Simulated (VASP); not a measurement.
# MgZn2O3 (P-6m2) in VASP: single point with PBE

Aim: the single point of MgZn2O3 with PBE.

Program: VASP 6.6.1. These are calculated values, not measurements. Logs are shortened: lines on timing, memory, paths and dates and some standing lists are left out, and cuts for length are marked.

### Step 1. The cell of the first run

Symmetry: P-6m2, No. 187, hexagonal system. Conventional cell: a = 3.754 Å, b = 3.754 Å, c = 6.260 Å, α = 90.00°, β = 90.00°, γ = 120.00°. Mg (site symmetry -6m2) has 6 O at 2.17 Å and 6 Zn at 2.83 Å within 2.9 Å. Within 2.4 Å of Zn (site symmetry 3m) lie 1 O at 1.82 Å. Within 2.9 Å of O (site symmetry -6m2) lie 3 O at 2.17 Å and 3 Mg at 2.17 Å and 6 Zn at 2.83 Å. O (site symmetry -6m2) has 6 Zn at 2.53 Å and 2 Mg at 3.13 Å within 3.3 Å. O (site symmetry -6m2) has 2 Zn at 1.82 Å and 3 O at 2.17 Å and 3 Mg at 2.17 Å within 2.4 Å.

The cell was generated, and may not be a known phase.

### Step 2. Single point, PBE

INCAR reads:

```
ALGO     = Normal         # electronic algorithm
EDIFF    = 1E-6           # SCF threshold, eV
ENCUT    = 840            # plane-wave cutoff, eV
GGA      = PE             # functional
GGA_COMPAT= False        
ISIF     = 2              # what is computed and relaxed
ISMEAR   = 0              # smearing method
LASPH    = True           # aspherical terms in the spheres
LCHARG   = False          # write CHGCAR
LREAL    = False          # projectors in reciprocal space
LWAVE    = False          # write WAVECAR
NBANDS   = 35             # bands
NELM     = 120            # most SCF steps
PREC     = Accurate       # precision mode
SIGMA    = 0.1            # smearing width, eV
```

KPOINTS reads:

```
k-points
0
Gamma
  6 6 4
```

POSCAR reads:

```
MgZn2O3
1.0
    3.7536207900      0.0000000000      0.0000000000
   -1.8768104000      3.2507309600      0.0000000000
    0.0000000000      0.0000000000      6.2600583700
Mg Zn O
1 2 3
Direct
    0.0000000000      0.0000000000      0.0000000000
    0.3333333300      0.6666666700      0.2900098600
    0.3333333300      0.6666666700      0.7099901400
    0.6666666700      0.3333333300      0.0000000000
    0.0000000000      0.0000000000      0.5000000000
    0.3333333300      0.6666666700      0.0000000000
```

Potentials or basis: VASP PAW PBE potentials, release 64 (Mg_sv, Zn, O).

Run with:

```console
cat potpaw_PBE.64/Mg_sv/POTCAR potpaw_PBE.64/Zn/POTCAR potpaw_PBE.64/O/POTCAR > POTCAR
mpirun -np 1 vasp_std > vasp.out
```

OUTCAR:

```text
EDIFF = 1E-6
   ENCUT = 840
   GGA = PE
   ISIF = 2
   ISMEAR = 0
   LASPH = True
   LREAL = False
   NELM = 120
   PREC = Accurate

 ion  position               nearest neighbor table
   1  0.000  0.000  0.000-
   2  0.333  0.667  0.290-   6 1.82   3 2.63
   3  0.333  0.667  0.710-   6 1.82   2 2.63
   4  0.667  0.333  0.000-
   5  0.000  0.000  0.500-
   6  0.333  0.667  0.000-   2 1.82   3 1.82

  LATTYP: Found a hexagonal cell.
 ALAT       =     3.7536207900
 C/A-ratio  =     1.6677386236

  Lattice vectors:

 A1 = (   3.7536207900,   0.0000000000,   0.0000000000)
 A2 = (  -1.8768104000,   3.2507309600,   0.0000000000)
 A3 = (   0.0000000000,   0.0000000000,   6.2600583700)

Analysis of symmetry for initial positions (statically):
=====================================================================
 Subroutine PRICEL returns:
 Original cell was already a primitive cell.

 Routine SETGRP: Setting up the symmetry group for a
 hexagonal supercell.

 Subroutine GETGRP returns: Found 12 space group operations
 (whereof 12 operations were pure point group operations)
 out of a pool of 24 trial point group operations.

The static configuration has the point symmetry D_3h.

Analysis of symmetry for dynamics (positions and initial velocities):
=====================================================================
 Subroutine PRICEL returns:
 Original cell was already a primitive cell.

 Routine SETGRP: Setting up the symmetry group for a
 hexagonal supercell.

 Subroutine GETGRP returns: Found 12 space group operations
 (whereof 12 operations were pure point group operations)
 out of a pool of 24 trial point group operations.

The dynamic configuration has the point symmetry D_3h.

 Subroutine INISYM returns: Found 12 space group operations
 (whereof 12 operations are pure point group operations),
 and found     1 'primitive' translations

----------------------------------------------------------------------------------------

                                     Primitive cell

  volume of cell :      76.3853

  direct lattice vectors                    reciprocal lattice vectors
     3.753620790  0.000000000  0.000000000     0.266409437  0.153811560  0.000000000
    -1.876810400  3.250730960  0.000000000     0.000000000  0.307623120  0.000000000
     0.000000000  0.000000000  6.260058370     0.000000000  0.000000000  0.159742919

  length of vectors
     3.753620790  3.753620792  6.260058370     0.307623120  0.307623120  0.159742919

  position of ions in fractional coordinates (direct lattice)
     0.000000000  0.000000000  0.000000000
     0.333333330  0.666666670  0.290009860
     0.333333330  0.666666670  0.709990140
     0.666666670  0.333333330  0.000000000
     0.000000000  0.000000000  0.500000000
     0.333333330  0.666666670  0.000000000

  ion indices of the primitive-cell ions
   primitive index   ion index
                 1           1
                 2           2
                 3           3
                 4           4
                 5           5
                 6           6

----------------------------------------------------------------------------------------

 KPOINTS: k-points

Automatic generation of k-mesh.
 Grid dimensions read from file:
 generate k-points for:    6    6    4

 Generating k-lattice:

  Cartesian coordinates                     Fractional coordinates (reciprocal lattice)
     0.044401573  0.025635260  0.000000000     0.166666667 -0.000000000  0.000000000
     0.000000000  0.051270520  0.000000000     0.000000000  0.166666667  0.000000000
     0.000000000  0.000000000  0.039935730     0.000000000  0.000000000  0.250000000

  Length of vectors
     0.051270520  0.051270520  0.039935730

  Shift w.r.t. Gamma in fractional coordinates (k-lattice)
     0.000000000  0.000000000  0.000000000

 Subroutine IBZKPT returns following result:
 ===========================================

 Found     21 irreducible k-points:

 Following reciprocal coordinates:
            Coordinates               Weight
  0.000000  0.000000  0.000000      1.000000
  0.166667 -0.000000  0.000000      6.000000
  0.333333  0.000000  0.000000      6.000000
  0.500000  0.000000  0.000000      3.000000
  0.166667  0.166667  0.000000      6.000000
  0.333333  0.166667  0.000000     12.000000
[... 13 lines left out ...]
  0.333333  0.166667  0.500000     12.000000
  0.333333  0.333333  0.500000      2.000000
   k-points           NKPTS =     21   k-points in BZ     NKDIM =     21   number of bands    NBANDS=     35
   number of dos      NEDOS =    301   number of ions     NIONS =      6
   total plane-waves  NPLWV =  77760
   dimension x,y,z NGX =    36 NGY =   36 NGZ =   60
   dimension x,y,z NGXF=    72 NGYF=   72 NGZF=  120
   ions per type =               1   2   3
   NGX,Y,Z   is equivalent  to a cutoff of  15.94, 15.94, 15.93 a.u.
   NGXF,Y,Z  is equivalent  to a cutoff of  31.89, 31.89, 31.87 a.u.
 SYSTEM =  unknown system
   PREC   = accura    normal or accurate (medium, high low for compatibility)
   ISTART =      0    job   : 0-new  1-cont  2-samecut
   ICHARG =      2    charge: 1-file 2-atom 10-const
   ISPIN  =      1    spin polarized calculation?
   LNONCOLLINEAR =      F non collinear calculations
   LSORBIT =      F    spin-orbit coupling
   LASPH  =      T    aspherical Exc in radial PAW
   ENCUT  =  840.0 eV  61.74 Ry    7.86 a.u.   8.87  8.87 14.79*2*pi/ulx,y,z
   NELM   =    120;   NELMIN=  2; NELMDL= -5     # of ELM steps
   EDIFF  = 0.1E-05   stopping-criterion for ELM
   LREAL  =      F    real-space projection
   EDIFFG = 0.1E-04   stopping-criterion for IOM
   NSW    =      0    number of steps for IOM
   IBRION =     -1    ionic relax: 0-MD 1-quasi-New 2-CG
   NFREE  =      0    steps in history (QN), initial steepest desc. (CG)
   ISIF   =      2    stress and relaxation
   ISYM   =      2    0-nonsym 1-usesym 2-fastsym
   POTIM  = 0.5000    time-step for ionic-motion
   TEBEG  =    0.0;   TEEND  =   0.0 temperature during run
   PSTRESS=    0.0 pullay stress
   NELECT =      52.0000    total number of electrons
   NUPDOWN=      -1.0000    fix difference up-down
   EMIN   =  10.00;   EMAX   =-10.00  energy-range for DOS
   EFERMI =   0.00;   METHOD = LEGACY
   ISMEAR =     0;   SIGMA  =   0.10  broadening in eV -4-tet -1-fermi 0-gaus
   EFERMI_NEDOS =   21; number of points for ismear=-14 and -15
   IALGO  =     38    algorithm
   IMIX   =      4    mixing-type and parameters
     AMIX     =   0.40;   BMIX     =  1.00
     AMIX_MAG =   1.60;   BMIX_MAG =  1.00
  volume/ion in A,a.u.               =      12.73        85.91
  Fermi-wavevector in a.u.,A,eV,Ry     =   1.440144  2.721478 28.218695  2.074016
  Thomas-Fermi vector in A             =   2.558921
   LORBIT       =      0    0 simple, 1 ext, 2 COOP (PROOUT), +10 PAW based schemes
   GGA     = PE    functional components
   LHFCALC =     F    Hartree Fock is set to
   AEXX    =    0.0000 exact exchange contribution
   IVDW    =     0    specifies the selected vdW correction
   LEPSILON=     F    determine dielectric tensor
   LRPA    =     F    only Hartree local field effects (RPA)
 non-spin polarized calculation
 Gauss-broadening in eV      SIGMA  =   0.10
  energy-cutoff  :      840.00
  volume of cell :       76.39
 maximum number of plane-waves:      4256
 NGX is ok and might be reduce to    36
   NGX = 17   NGY = 17   NGZ = 29

 number of electron      52.0000016 magnetization

 Free energy of the ion-electron system (eV)
  ---------------------------------------------------
  ext. energy  EPLUGINS =         0.00000000
  ---------------------------------------------------
  free energy    TOTEN  =       -21.88981055 eV

  energy without entropy =      -21.86871817  energy(sigma->0) =      -21.87926436

 E-fermi :   2.6382     XC(G=0): -10.4601

 val. band max:        2.6075883742   @ k =   0.1667   0.1667   0.2500
 cond. band min:       2.6398670340   @ k =   0.3333   0.0000   0.0000
 fundamental gap:      0.0322786598
 Fermi energy:         2.6382091105

 k-point     1 :       0.0000    0.0000    0.0000
  band No.  band energies     occupation
      1     -72.5570      2.00000
      2     -39.4552      2.00000
      3     -39.2507      2.00000
      4     -39.2507      2.00000
      5     -17.8083      2.00000
      6     -14.8851      2.00000
[... 27 lines left out ...]
     34      12.6961      0.00000
     35      12.9719      0.00000

 k-point     2 :       0.1667   -0.0000    0.0000
  band No.  band energies     occupation
      1     -72.5568      2.00000
      2     -39.4550      2.00000
      3     -39.2528      2.00000
      4     -39.2511      2.00000
      5     -17.6633      2.00000
      6     -14.8462      2.00000
[... 27 lines left out ...]
     34      12.1110      0.00000
     35      12.7489      0.00000

 k-point     3 :       0.3333    0.0000    0.0000
  band No.  band energies     occupation
      1     -72.5567      2.00000
      2     -39.4548      2.00000
      3     -39.2570      2.00000
      4     -39.2520      2.00000
      5     -17.3238      2.00000
      6     -14.7682      2.00000
[... 27 lines left out ...]
     34      11.0266      0.00000
     35      12.7977      0.00000

 k-point     4 :       0.5000    0.0000    0.0000
  band No.  band energies     occupation
      1     -72.5567      2.00000
      2     -39.4546      2.00000
      3     -39.2591      2.00000
      4     -39.2524      2.00000
      5     -17.1146      2.00000
      6     -14.7319      2.00000
[... 27 lines left out ...]
     34      10.9715      0.00000
     35      12.7829      0.00000

 k-point     5 :       0.1667    0.1667    0.0000
  band No.  band energies     occupation
      1     -72.5568      2.00000
      2     -39.4549      2.00000
      3     -39.2555      2.00000
      4     -39.2522      2.00000
      5     -17.4179      2.00000
      6     -14.7874      2.00000
[... 524 lines left out ...]
 k-point    19 :       0.1667    0.1667    0.5000
  band No.  band energies     occupation
      1     -72.5568      2.00000
      2     -39.4549      2.00000
      3     -39.2555      2.00000
      4     -39.2522      2.00000
      5     -17.4102      2.00000
      6     -14.7928      2.00000
[... 27 lines left out ...]
     34      12.3513      0.00000
     35      12.5629      0.00000

 k-point    20 :       0.3333    0.1667    0.5000
  band No.  band energies     occupation
      1     -72.5567      2.00000
      2     -39.4546      2.00000
      3     -39.2580      2.00000
      4     -39.2536      2.00000
      5     -17.1150      2.00000
      6     -14.7277      2.00000
[... 27 lines left out ...]
     34      12.6826      0.00000
     35      12.7561      0.00000

 k-point    21 :       0.3333    0.3333    0.5000
  band No.  band energies     occupation
      1     -72.5566      2.00000
      2     -39.4545      2.00000
      3     -39.2567      2.00000
      4     -39.2561      2.00000
      5     -17.0052      2.00000
      6     -14.7061      2.00000
[... 27 lines left out ...]
     34      13.2486      0.00000
     35      13.5476      0.00000

------------------------ aborting loop because EDIFF is reached ----------------------------------------

  FORCE on cell =-STRESS in cart. coord.  units (eV):
  Direction    XX          YY          ZZ          XY          YZ          ZX
  --------------------------------------------------------------------------------------
  -------------------------------------------------------------------------------------
  Total        2.6721879      2.6721879      0.7497337     -0.0000000     -0.0000000      0.0000000
  in kB       56.0489868     56.0489868     15.7256212     -0.0000001     -0.0000000      0.0000000
  external PRESSURE =      42.6078649 kB  Pullay stress =       0.0000000 kB

 VOLUME and BASIS-vectors are now :
 -----------------------------------------------------------------------------
  energy-cutoff  :      840.00
  volume of cell :       76.39
      direct lattice vectors                 reciprocal lattice vectors
     3.753620790  0.000000000  0.000000000     0.266409437  0.153811560  0.000000000
    -1.876810400  3.250730960  0.000000000     0.000000000  0.307623120  0.000000000
     0.000000000  0.000000000  6.260058370     0.000000000  0.000000000  0.159742919

 POSITION                                       TOTAL-FORCE (eV/Angst)
 -----------------------------------------------------------------------------------
      0.00000      0.00000      0.00000        -0.000000     -0.000000      0.000000
     -0.00000      2.16715      1.81548        -0.000000      0.000000      3.116878
     -0.00000      2.16715      4.44458        -0.000000     -0.000000     -3.116878
      1.87681      1.08358      0.00000         0.000000     -0.000000      0.000000
      0.00000      0.00000      3.13003        -0.000000     -0.000000      0.000000
     -0.00000      2.16715      0.00000         0.000000     -0.000000      0.000000
 -----------------------------------------------------------------------------------
    total drift:                                0.000013     -0.000007     -0.000000

  FREE ENERGIE OF THE ION-ELECTRON SYSTEM (eV)
  ---------------------------------------------------
  free  energy   TOTEN  =       -21.8898105482 eV

  energy  without entropy=      -21.8687181729  energy(sigma->0) =      -21.87926436
```

Run time: 2.5 min. Hardware: 1 thread of Intel Xeon Platinum 8488C (Sapphire Rapids), shared host; peak memory 0.32 GiB.

What came out:

- Free energy: -21.8898 eV
- Pressure: 4.3 GPa
- Largest force: 3.117 eV/Å
- Band gap on the k mesh: zero (bands 26 and 27 overlap by 1.81 eV)

Forces on the atoms (eV/Å):
```
Mg   0.000  0.000  0.000
Zn   0.000  0.000  3.117
Zn   0.000  0.000 -3.117
O    0.000  0.000  0.000
O    0.000  0.000  0.000
O    0.000  0.000  0.000
```

Stress tensor (GPa, compression positive):
```
5.60 0.00 0.00
0.00 5.60 0.00
0.00 0.00 1.57
```

Caveat: the cell stands under pressure; forces of over 1 eV/Å act on the atoms, so gaps and moduli don't describe the material at rest.

The gap in the log of VASP goes by the Fermi energy; the results here count the filled bands.